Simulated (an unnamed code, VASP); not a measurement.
## Two plane-wave programs on MoS2

The input INCAR:

```
SYSTEM = MoS2
ALGO = Normal ; EDIFF = 1E-6
ENCUT = 520 ; GGA = PS
ISIF = 2 ; ISMEAR = 1
LASPH = .True. ; LCHARG = .False.
LREAL = .False. ; LWAVE = .False.
NBANDS = 35 ; NELM = 80
PREC = Accurate ; SIGMA = 0.175
```

The input KPOINTS:

```
k-points
0
Gamma
  12 12 2
  0 0 0
```

Contents of POSCAR:

```
MoS2
1.0
    2.9846000000      0.0000000000      0.0000000000
   -1.4923000000      2.5847394201      0.0000000000
    0.0000000000      0.0000000000     12.9474000000
Mo S
2 4
Direct
    0.3333333333      0.6666666667      0.2500000000
    0.6666666667      0.3333333333      0.7500000000
    0.3333333333      0.6666666667      0.6259932117
    0.6666666667      0.3333333333      0.1259932117
    0.3333333333      0.6666666667      0.8740067883
    0.6666666667      0.3333333333      0.3740067883
```

Input for the unnamed code:

```yaml
crystal:
  lattice:
    - [2.9846, 0.0, 0.0]
    - [-1.4923, 2.5847394201, 0.0]
    - [0.0, 0.0, 12.9474]
  atoms:
    - { symbol: Mo, position: [0.3333333333, 0.6666666667, 0.25] }
    - { symbol: Mo, position: [0.6666666667, 0.3333333333, 0.75] }
    - { symbol: S, position: [0.3333333333, 0.6666666667, 0.6259932117] }
    - { symbol: S, position: [0.6666666667, 0.3333333333, 0.1259932117] }
    - { symbol: S, position: [0.3333333333, 0.6666666667, 0.8740067883] }
    - { symbol: S, position: [0.6666666667, 0.3333333333, 0.3740067883] }
basis:
  ecutwfc: 420
kpoints:
  mp_grid: { grid: [12, 12, 2] }
hamiltonian:
  xc: pbesol
scf:
  occupations: { method: cold, width: 0.2 }
output:
  forces: true
  stress: true
  eigenvalues: true
```

Alike in both runs: task single point; functional PBEsol; k mesh 12 × 12 × 2; no spin polarisation.

```csv
,VASP,unnamed code
version,VASP 6.6.1,unnamed code
potentials or method,"VASP PAW PBE potentials, release 64 (Mo_sv, S)","scalar-relativistic, plane waves, PAW"
plane-wave cutoff (eV),520,420
occupations,"methfessel-paxton of order 1, width 0.175 eV","cold, width 0.2 eV"
valence electrons in the cell,52,52
```

VASP gave:

```
pressure (GPa)                                                : 12.3
traceless stress, the component that is largest in VASP (GPa) : -9.98
rms of the force components (eV/Å)                            : 0.117
```

Q: Which values does the unnamed code return?

A: Pressure (GPa): 12.3; traceless stress, the component that is largest in VASP (GPa): -9.91; rms of the force components (eV/Å): 0.118.

VASP's potentials were made for PBE, not for PBEsol. Atom by atom the forces differ by 0.000 eV/Å (rms over components).

Time and hardware:

|  | unnamed code | VASP |
| --- | --- | --- |
| wall time | 3 s | not given |
| run on | 2 threads | 1 core |
| processor | AMD EPYC 7R43 (Zen 3) | AMD EPYC 9R14 (Zen 4) |
| launch command | `dft run input.yaml --threads 2 --pin off --max-ram 4096MiB --backend cpu --events-out ev --progress --plain --runs-dir out` | `mpirun -np 1 vasp_std > vasp.out` |

Each time is that of a single run on a shared host, so it is rough. A time includes anything else that the run computed. The unnamed code was a development build. These times show the scale of the cost.
